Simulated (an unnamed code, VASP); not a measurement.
One calculation of BaSr2Ti3O9, two programs

```xyz
15
Lattice="3.9648 0.0000 0.0000 0.0000 3.9648 0.0000 0.0000 0.0000 11.8916" Properties=species:S:1:pos:R:3 pbc="T T T"
Ba    1.9824    1.9824    1.9819
Ti    0.0000    0.0000   -0.0509
Ti    0.0000    0.0000    4.0148
Ti    0.0000    0.0000    7.9278
O     1.9824    0.0000   -0.0746
O     0.0000    1.9824   -0.0746
O     0.0000    0.0000    1.9819
O     1.9824    0.0000    4.0385
O     0.0000    1.9824    4.0385
O     0.0000    0.0000    5.9680
O     1.9824    0.0000    7.9278
O     0.0000    1.9824    7.9278
O     0.0000    0.0000    9.8875
Sr    1.9824    1.9824    5.9701
Sr    1.9824    1.9824    9.8854
```

Alike in both runs: functional PBE; k mesh 8 × 8 × 4; occupations gaussian, width 0.02 eV; no spin polarisation.

The unnamed code relaxed the structure, and its values are those at the end. VASP's run is a single point on that final structure, the one shown.

```csv
,VASP,unnamed code
version,VASP 6.6.1,unnamed code
potentials or method,"VASP PAW PBE potentials, release 64 (Ba_sv, Ti_sv, O, Sr_sv)","scalar-relativistic, plane waves, PAW"
plane-wave cutoff (eV),600,420
valence electrons in the cell,120,120
```

The unnamed code gave:

```
gap on the k mesh at the Fermi level (eV) : 1.81
least direct gap on the mesh (eV)         : 2.09
pressure (GPa)                            : 0.0
rms of the force components (eV/Å)        : 0.002
```

What did VASP give for the same quantities?

gap on the k mesh at the Fermi level (eV): 1.78; least direct gap on the mesh (eV): 2.07; pressure (GPa): 0.8; rms of the force components (eV/Å): 0.012.

Neither program's run includes spin-orbit coupling.

Cost of the runs:

|  | unnamed code | VASP |
| --- | --- | --- |
| wall time | 195 s | not given |
| run on | 2 threads | 1 core |
| processor | Arm Neoverse V1 | virtual AMD Turin |
| launch command | `dft run input.yaml --threads 2 --pin off --max-ram 5120MiB --backend cpu --events-out ev --progress --plain --runs-dir out` | `mpirun -np 1 vasp_std > vasp.out` |

Each run was timed once on a host shared with other jobs, which can slow it. The unnamed code's time covers its whole relaxation, of 6 steps. The unnamed code was a development build. These times show the scale of the cost.
